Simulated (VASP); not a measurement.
## TePt (wurtzite type): relaxation of cell and atoms with PBE

The system is TePt (wurtzite type).

```
Pt Te
1.0
     4.47671    0.00000    0.00000
    -2.23836    3.87695    0.00000
     0.00000    0.00000    7.29704
Pt Te
2 2
Cartesian
  0.0000 2.5846 0.0000
  2.2384 1.2923 3.6485
  0.0000 2.5846 2.7437
  2.2384 1.2923 6.3922
```

| Item | Value |
| --- | --- |
| Program | VASP 6.6.1 |
| Task | relaxation of cell and atoms |
| Functional | PBE |
| Potentials or basis | VASP PAW PBE potentials, release 64 (Pt, Te) |
| Cutoff | 600 eV |
| k mesh | 9 × 9 × 5 |
| Occupations | fermi-dirac, width 0.03 eV |
| Spin | no spin polarisation |
| Dipole correction | no |
| Further INCAR settings | ALGO = Normal; EDIFF = 1e-07; IBRION = 2; EDIFFG = -0.005; NSW = 100; ISIF = 3 |

```json
{"Relaxed volume": "27.16 Å³/atom", "Relaxed cell": "a = 4.114 Å, b = 4.114 Å, c = 7.412 Å, α = 90.00°, β = 90.00°, γ = 120.00°", "Space group after relaxing (to 0.05 Å)": "P6_3mc (No. 186)", "Energy gained by relaxing": "126.9 meV/atom", "Ionic steps": "24", "Pressure after relaxing": "0.0 GPa", "Band gap on the k mesh": "zero (band 16 reaches 7.82 eV, above the bottom of band 17 at 5.45 eV)"}
```

Step by step:
| step | energy change (eV) | largest force (eV/Å) | pressure (GPa) | volume (Å³) |
| --- | --- | --- | --- | --- |
| 1 | 0.0000 | 0.0499 | -8.11 | 126.65 |
| 2 | -0.1484 | 0.0408 | 11.14 | 99.49 |
| 3 | -0.4838 | 0.0309 | -0.16 | 110.40 |
| 4 | -0.4839 | 0.0295 | 0.08 | 110.09 |
| 5 | -0.4840 | 0.0043 | -0.07 | 110.28 |
| 6 | -0.4840 | 0.0106 | -0.03 | 110.23 |
| 7 | -0.4840 | 0.0099 | -0.03 | 110.23 |
| 8 | -0.4840 | 0.0040 | 0.01 | 110.18 |
| 9 | -0.4840 | 0.0021 | 0.01 | 110.16 |
| 10 | -0.4841 | 0.0030 | 0.02 | 110.15 |
| 11 | -0.4841 | 0.0059 | 0.04 | 110.14 |
| 12 | -0.4843 | 0.0119 | 0.06 | 110.10 |
| 13 | -0.4848 | 0.0241 | 0.09 | 110.02 |
| 14 | -0.4865 | 0.0472 | 0.15 | 109.87 |
| 15 | -0.4914 | 0.0774 | 0.22 | 109.52 |
| 16 | -0.5050 | 0.0785 | 0.22 | 108.73 |
| 17 | -0.4536 | 0.0361 | -0.07 | 106.72 |
| 18 | -0.5076 | 0.0198 | 0.17 | 108.43 |
| 19 | -0.5076 | 0.0142 | 0.11 | 108.47 |
| 20 | -0.5076 | 0.0144 | 0.12 | 108.46 |
| 21 | -0.5077 | 0.0117 | 0.10 | 108.50 |
| 22 | -0.5077 | 0.0038 | 0.04 | 108.59 |
| 23 | -0.5077 | 0.0121 | -0.08 | 108.77 |
| 24 | -0.5077 | 0.0011 | 0.00 | 108.64 |

Final structure:
```yaml
crystal:
  lattice:
    - [4.11409, 0.00000, 0.00000]
    - [-2.05705, 3.56291, 0.00000]
    - [0.00000, 0.00000, 7.41163]
  atoms:
    - { symbol: Pt, position: [0.33333, 0.66667, 0.01064] }
    - { symbol: Pt, position: [0.66667, 0.33333, 0.51064] }
    - { symbol: Te, position: [0.33333, 0.66667, 0.36536] }
    - { symbol: Te, position: [0.66667, 0.33333, 0.86536] }
```

Levels at points of the mesh, in eV from the Fermi level:
```tsv
k point	band 13	band 14	band 15	band 16	band 17	band 18	band 19	band 20
(0.00, 0.00, 0.00)	-2.76	0.89	0.89	1.56	2.13	2.53	2.53	3.62
```

It took 19 min on 1 thread of Intel(R) Xeon(R) Platinum 8259CL CPU @ 2.50GHz (Skylake/Cascade Lake), on a shared host, peak memory 0.35 GiB.

Caveat: spin-orbit coupling is left out, which moves the levels of the heavy elements.
